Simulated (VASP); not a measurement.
# Te (Pm-3m) in VASP: further runs

The runs below take Te through electric field gradients, with PBE.

All numbers are computed with VASP 6.6.1; they aren't measurements. Logs are shortened: lines on timing, memory, paths and dates and some standing lists are left out, and cuts for length are marked.

**1. The cell of the first run**

It takes space group Pm-3m (No. 221, cubic). Conventional cell: a = 3.179 Å, b = 3.179 Å, c = 3.179 Å, α = 90.00°, β = 90.00°, γ = 90.00°. Within 4.2 Å of Te (site symmetry m-3m) lie 6 Te at 3.18 Å.

This isn't the form of Te at room conditions, which is trigonal, of chains.

**2. Electric field gradients, PBE (32.11 Å³/atom)**

The input, INCAR:

```
SYSTEM = Te
PREC = Accurate ; ENCUT = 400
EDIFF = 1E-8 ; ISMEAR = -1
SIGMA = 0.03 ; LREAL = .False.
LASPH = .True. ; NELM = 120
ALGO = Normal ; ISIF = 2
LWAVE = .False. ; LCHARG = .False.
GGA = PE ; LEFG = .True.
NBANDS = 9 ; GGA_COMPAT = .False.
```

The input, KPOINTS:

```
regular mesh
0
Gamma
  11 11 11
  0 0 0
```

The input, POSCAR:

```
Te
1.0
    3.1785677076      0.0000000000      0.0000000000
    0.0000000000      3.1785677076      0.0000000000
    0.0000000000      0.0000000000      3.1785677076
Te
1
Direct
    0.0000000000      0.0000000000      0.0000000000
```

Potentials or basis: VASP PAW PBE potentials, release 64 (Te).

On the command line:

```
$ cat potpaw_PBE.64/Te/POTCAR > POTCAR
$ mpirun -np 1 vasp_std > vasp.out
```

OUTCAR:

```text
SYSTEM = Te
   PREC = Accurate
   ENCUT = 400
   EDIFF = 1E-8
   ISMEAR = -1
   LREAL = .False.
   LASPH = .True.
   NELM = 120
   ISIF = 2
   GGA = PE

 ion  position               nearest neighbor table
   1  0.000  0.000  0.000-

  LATTYP: Found a simple cubic cell.
 ALAT       =     3.1785677076

  Lattice vectors:

 A1 = (   3.1785677076,   0.0000000000,   0.0000000000)
 A2 = (   0.0000000000,   3.1785677076,   0.0000000000)
 A3 = (   0.0000000000,   0.0000000000,   3.1785677076)

Analysis of symmetry for initial positions (statically):
=====================================================================
 Subroutine PRICEL returns:
 Original cell was already a primitive cell.

 Routine SETGRP: Setting up the symmetry group for a
 simple cubic supercell.

 Subroutine GETGRP returns: Found 48 space group operations
 (whereof 48 operations were pure point group operations)
 out of a pool of 48 trial point group operations.

The static configuration has the point symmetry O_h .

Analysis of symmetry for dynamics (positions and initial velocities):
=====================================================================
 Subroutine PRICEL returns:
 Original cell was already a primitive cell.

 Routine SETGRP: Setting up the symmetry group for a
 simple cubic supercell.

 Subroutine GETGRP returns: Found 48 space group operations
 (whereof 48 operations were pure point group operations)
 out of a pool of 48 trial point group operations.

The dynamic configuration has the point symmetry O_h .

 Subroutine INISYM returns: Found 48 space group operations
 (whereof 48 operations are pure point group operations),
 and found     1 'primitive' translations

----------------------------------------------------------------------------------------

                                     Primitive cell

  volume of cell :      32.1140

  direct lattice vectors                    reciprocal lattice vectors
     3.178567708  0.000000000  0.000000000     0.314607110  0.000000000  0.000000000
     0.000000000  3.178567708  0.000000000     0.000000000  0.314607110  0.000000000
     0.000000000  0.000000000  3.178567708     0.000000000  0.000000000  0.314607110

  length of vectors
     3.178567708  3.178567708  3.178567708     0.314607110  0.314607110  0.314607110

  position of ions in fractional coordinates (direct lattice)
     0.000000000  0.000000000  0.000000000

  ion indices of the primitive-cell ions
   primitive index   ion index
                 1           1

----------------------------------------------------------------------------------------

 KPOINTS: regular mesh

Automatic generation of k-mesh.
 Grid dimensions read from file:
 generate k-points for:   11   11   11

 Generating k-lattice:

  Cartesian coordinates                     Fractional coordinates (reciprocal lattice)
     0.028600646  0.000000000  0.000000000     0.090909091  0.000000000  0.000000000
     0.000000000  0.028600646  0.000000000     0.000000000  0.090909091  0.000000000
     0.000000000  0.000000000  0.028600646     0.000000000  0.000000000  0.090909091

  Length of vectors
     0.028600646  0.028600646  0.028600646

  Shift w.r.t. Gamma in fractional coordinates (k-lattice)
     0.000000000  0.000000000  0.000000000

 Subroutine IBZKPT returns following result:
 ===========================================

 Found     56 irreducible k-points:

 Following reciprocal coordinates:
            Coordinates               Weight
  0.000000  0.000000  0.000000      1.000000
  0.090909  0.000000  0.000000      6.000000
  0.181818  0.000000  0.000000      6.000000
  0.272727  0.000000  0.000000      6.000000
  0.363636  0.000000  0.000000      6.000000
  0.454545  0.000000  0.000000      6.000000
[... 16 lines left out ...]
  0.181818  0.090909  0.090909     24.000000
  0.272727  0.090909  0.090909     24.000000
 [... further k-points ...]
   k-points           NKPTS =     56   k-points in BZ     NKDIM =     56   number of bands    NBANDS=      9
   number of dos      NEDOS =    301   number of ions     NIONS =      1
   total plane-waves  NPLWV =  13824
   dimension x,y,z NGX =    24 NGY =   24 NGZ =   24
   dimension x,y,z NGXF=    48 NGYF=   48 NGZF=   48
   ions per type =               1
   NGX,Y,Z   is equivalent  to a cutoff of  12.55, 12.55, 12.55 a.u.
   NGXF,Y,Z  is equivalent  to a cutoff of  25.11, 25.11, 25.11 a.u.
 SYSTEM =  Te
   PREC   = accura    normal or accurate (medium, high low for compatibility)
   ISTART =      0    job   : 0-new  1-cont  2-samecut
   ICHARG =      2    charge: 1-file 2-atom 10-const
   ISPIN  =      1    spin polarized calculation?
   LNONCOLLINEAR =      F non collinear calculations
   LSORBIT =      F    spin-orbit coupling
   LASPH  =      T    aspherical Exc in radial PAW
   ENCUT  =  400.0 eV  29.40 Ry    5.42 a.u.   5.18  5.18  5.18*2*pi/ulx,y,z
   NELM   =    120;   NELMIN=  2; NELMDL= -5     # of ELM steps
   EDIFF  = 0.1E-07   stopping-criterion for ELM
   LREAL  =      F    real-space projection
   EDIFFG = 0.1E-06   stopping-criterion for IOM
   NSW    =      0    number of steps for IOM
   IBRION =     -1    ionic relax: 0-MD 1-quasi-New 2-CG
   NFREE  =      0    steps in history (QN), initial steepest desc. (CG)
   ISIF   =      2    stress and relaxation
   ISYM   =      2    0-nonsym 1-usesym 2-fastsym
   POTIM  = 0.5000    time-step for ionic-motion
   TEBEG  =    0.0;   TEEND  =   0.0 temperature during run
   PSTRESS=    0.0 pullay stress
   NELECT =       6.0000    total number of electrons
   NUPDOWN=      -1.0000    fix difference up-down
   EMIN   =  10.00;   EMAX   =-10.00  energy-range for DOS
   EFERMI =   0.00;   METHOD = LEGACY
   ISMEAR =    -1;   SIGMA  =   0.03  broadening in eV -4-tet -1-fermi 0-gaus
   EFERMI_NEDOS =   21; number of points for ismear=-14 and -15
   IALGO  =     38    algorithm
   IMIX   =      4    mixing-type and parameters
     AMIX     =   0.40;   BMIX     =  1.00
     AMIX_MAG =   1.60;   BMIX_MAG =  1.00
  volume/ion in A,a.u.               =      32.11       216.72
  Fermi-wavevector in a.u.,A,eV,Ry     =   0.935895  1.768585 11.917335  0.875899
  Thomas-Fermi vector in A             =   2.062849
   LORBIT       =      0    0 simple, 1 ext, 2 COOP (PROOUT), +10 PAW based schemes
   GGA     = PE    functional components
   LHFCALC =     F    Hartree Fock is set to
   AEXX    =    0.0000 exact exchange contribution
   IVDW    =     0    specifies the selected vdW correction
   LEPSILON=     F    determine dielectric tensor
   LRPA    =     F    only Hartree local field effects (RPA)
 non-spin polarized calculation
  energy-cutoff  :      400.00
  volume of cell :       32.11
 maximum number of plane-waves:       599
 NGX is ok and might be reduce to    24
   NGX = 11   NGY = 11   NGZ = 11

 number of electron       6.0000000 magnetization

 Free energy of the ion-electron system (eV)
  ---------------------------------------------------
  ext. energy  EPLUGINS =         0.00000000
  ---------------------------------------------------
  free energy    TOTEN  =        -3.10112120 eV

  energy without entropy =       -3.09924369  energy(sigma->0) =       -3.10018245

 E-fermi :   6.6433     XC(G=0):  -9.3582

 val. band max:        6.6352059885   @ k =   0.3636   0.1818   0.1818
 cond. band min:       6.6519154616   @ k =   0.4545   0.1818   0.1818
 fundamental gap:      0.0167094731
 Fermi energy:         6.6433131827

 k-point     1 :       0.0000    0.0000    0.0000
  band No.  band energies     occupation
      1      -7.0650      2.00000
      2       7.8841      0.00000
      3       7.8841      0.00000
      4       7.8841      0.00000
      5      12.6960      0.00000
      6      12.6960      0.00000
      7      13.2429      0.00000
      8      24.2247      0.00000
      9      24.2247      0.00000

 k-point     2 :       0.0909    0.0000    0.0000
  band No.  band energies     occupation
      1      -6.9659      2.00000
      2       6.8100      0.00769
      3       7.9735      0.00000
      4       7.9735      0.00000
      5      12.7872      0.00000
      6      13.1115      0.00000
      7      14.2034      0.00000
      8      22.6305      0.00000
      9      22.6305      0.00000
[... 253 lines left out ...]
 k-point    24 :       0.2727    0.0909    0.0909
  band No.  band energies     occupation
      1      -6.0375      2.00000
      2       3.2553      2.00000
      3       7.6019      0.00000
      4       7.7055      0.00000
      5      14.8212      0.00000
      6      14.9803      0.00000
      7      17.4487      0.00000
      8      17.6357      0.00000
      9      20.1477      0.00000

 [... further k-points ...]
[... 5 lines left out ...]
  --------------------------------------------------------------------------------------
  -------------------------------------------------------------------------------------
  Total        0.2099938      0.2099938      0.2099938     -0.0000000     -0.0000000      0.0000000
  in kB       10.4766544     10.4766544     10.4766544     -0.0000000     -0.0000000      0.0000000
  external PRESSURE =      10.4766544 kB  Pullay stress =       0.0000000 kB

 VOLUME and BASIS-vectors are now :
 -----------------------------------------------------------------------------
  energy-cutoff  :      400.00
  volume of cell :       32.11
      direct lattice vectors                 reciprocal lattice vectors
     3.178567708  0.000000000  0.000000000     0.314607110  0.000000000  0.000000000
     0.000000000  3.178567708  0.000000000     0.000000000  0.314607110  0.000000000
     0.000000000  0.000000000  3.178567708     0.000000000  0.000000000  0.314607110

 POSITION                                       TOTAL-FORCE (eV/Angst)
 -----------------------------------------------------------------------------------
      0.00000      0.00000      0.00000         0.000000      0.000000      0.000000
 -----------------------------------------------------------------------------------
    total drift:                                0.000000     -0.000000     -0.000000

  FREE ENERGIE OF THE ION-ELECTRON SYSTEM (eV)
  ---------------------------------------------------
  free  energy   TOTEN  =        -3.1011211992 eV

  energy  without entropy=       -3.0992436911  energy(sigma->0) =       -3.10018245

 Electric field gradients (V/A^2)
---------------------------------------------------------------------
 ion       V_xx      V_yy      V_zz      V_xy      V_xz      V_yz
---------------------------------------------------------------------
   1      -0.000    -0.000    -0.000    -0.000    -0.000    -0.000
---------------------------------------------------------------------

 Electric field gradients after diagonalization (V/A^2)
 (convention: |V_zz| > |V_xx| > |V_yy|)
----------------------------------------------------------------------
 ion       V_xx      V_yy      V_zz     asymmetry (V_yy - V_xx)/ V_zz
----------------------------------------------------------------------
   1      -0.000    -0.000    -0.000      -0.177
----------------------------------------------------------------------

           NMR quadrupolar parameters

 Cq : quadrupolar parameter    Cq=e*Q*V_zz/h
 eta: asymmetry parameters     (V_yy - V_xx)/ V_zz
 Q  : nuclear electric quadrupole moment in mb (millibarn)
----------------------------------------------------------------------
 ion       Cq(MHz)       eta       Q (mb)
----------------------------------------------------------------------
   1      -0.000      -0.177       1.000
----------------------------------------------------------------------
```

Run time: 15 s. Hardware: 1 thread of Intel Xeon 8259CL, shared host; peak memory 0.11 GiB.

Results:

```
Free energy                             : -3.1011 eV
Pressure                                : 1.0 GPa
Band gap on the k mesh                  : zero (bands 3 and 4 overlap by 5.51 eV)
Largest electric field gradient by atom : under 0.05 V/Å² on every atom
```

Caveat: spin-orbit coupling is left out, which moves the levels of the heavy elements.

**3. Electric field gradients, PBE**

This run uses another cell than the first one, of 32.77 Å³/atom.

The input, INCAR:

```
  PREC = Accurate
  ENCUT = 400
  EDIFF = 1E-8
  ISMEAR = -1
  SIGMA = 0.03
  LREAL = F
  LASPH = T
  NELM = 120
  ALGO = Normal
  ISIF = 2
  LWAVE = F
  LCHARG = F
  GGA = PE
  LEFG = T
  NBANDS = 9
  GGA_COMPAT = F
```

The input, KPOINTS:

```
regular mesh
0
Gamma
  11 11 11
```

The input, POSCAR:

```
Te
1.0
    3.2000451679      0.0000000000      0.0000000000
    0.0000000000      3.2000451679      0.0000000000
    0.0000000000      0.0000000000      3.2000451679
Te
1
Direct
    0.0000000000      0.0000000000      0.0000000000
```

Potentials or basis: VASP PAW PBE potentials, release 64 (Te).

On the command line:

```
$ cat potpaw_PBE.64/Te/POTCAR > POTCAR
$ mpirun -np 1 vasp_std > vasp.out
```

OUTCAR:

```text
PREC = Accurate
   ENCUT = 400
   EDIFF = 1E-8
   ISMEAR = -1
   LREAL = F
   LASPH = T
   NELM = 120
   ISIF = 2
   GGA = PE

 ion  position               nearest neighbor table
   1  0.000  0.000  0.000-

  LATTYP: Found a simple cubic cell.
 ALAT       =     3.2000451679

  Lattice vectors:

 A1 = (   3.2000451679,   0.0000000000,   0.0000000000)
 A2 = (   0.0000000000,   3.2000451679,   0.0000000000)
 A3 = (   0.0000000000,   0.0000000000,   3.2000451679)

Analysis of symmetry for initial positions (statically):
[... 492 lines left out ...]

  FREE ENERGIE OF THE ION-ELECTRON SYSTEM (eV)
  ---------------------------------------------------
  free  energy   TOTEN  =        -3.1032053252 eV

  energy  without entropy=       -3.1013795298  energy(sigma->0) =       -3.10229243

 Electric field gradients (V/A^2)
---------------------------------------------------------------------
 ion       V_xx      V_yy      V_zz      V_xy      V_xz      V_yz
---------------------------------------------------------------------
   1       0.000     0.000    -0.000     0.000    -0.000     0.000
---------------------------------------------------------------------

 Electric field gradients after diagonalization (V/A^2)
 (convention: |V_zz| > |V_xx| > |V_yy|)
----------------------------------------------------------------------
 ion       V_xx      V_yy      V_zz     asymmetry (V_yy - V_xx)/ V_zz
----------------------------------------------------------------------
   1      -0.000     0.000     0.000       0.966
----------------------------------------------------------------------

           NMR quadrupolar parameters

 Cq : quadrupolar parameter    Cq=e*Q*V_zz/h
 eta: asymmetry parameters     (V_yy - V_xx)/ V_zz
 Q  : nuclear electric quadrupole moment in mb (millibarn)
----------------------------------------------------------------------
 ion       Cq(MHz)       eta       Q (mb)
----------------------------------------------------------------------
   1       0.000       0.966       1.000
----------------------------------------------------------------------
```

stdout:

```text
POSCAR found type information on POSCAR Te
 POSCAR found :  1 types and       1 ions
 scaLAPACK will be used
 LDA part: xc-table for (Slater+PW92), standard interpolation
 POSCAR, INCAR and KPOINTS ok, starting setup
 FFT: planning ... GRIDC
 FFT: planning ... GRID_SOFT
 FFT: planning ... GRID
 WAVECAR not read
 entering main loop
ion   1
```

Run time: 16 s. Hardware: 1 thread of Intel Xeon 8259CL, shared host; peak memory 0.11 GiB.

Results:

| Item | Value |
| --- | --- |
| Free energy | -3.1032 eV |
| Pressure | 0.0 GPa |
| Band gap on the k mesh | zero (bands 3 and 4 overlap by 5.37 eV) |
| Largest electric field gradient by atom | under 0.05 V/Å² on every atom |

Levels at points of the mesh, in eV from the Fermi level:
| k point | band 1 | band 2 | band 3 | band 4 | band 5 | band 6 | band 7 | band 8 |
| --- | --- | --- | --- | --- | --- | --- | --- | --- |
| (0.00, 0.00, 0.00) | -13.55 | 1.22 | 1.22 | 1.22 | 6.08 | 6.08 | 6.52 | 17.44 |

Caveat: spin-orbit coupling is left out, which moves the levels of the heavy elements.

The gap in the log of VASP goes by the Fermi energy; the results here count the filled bands.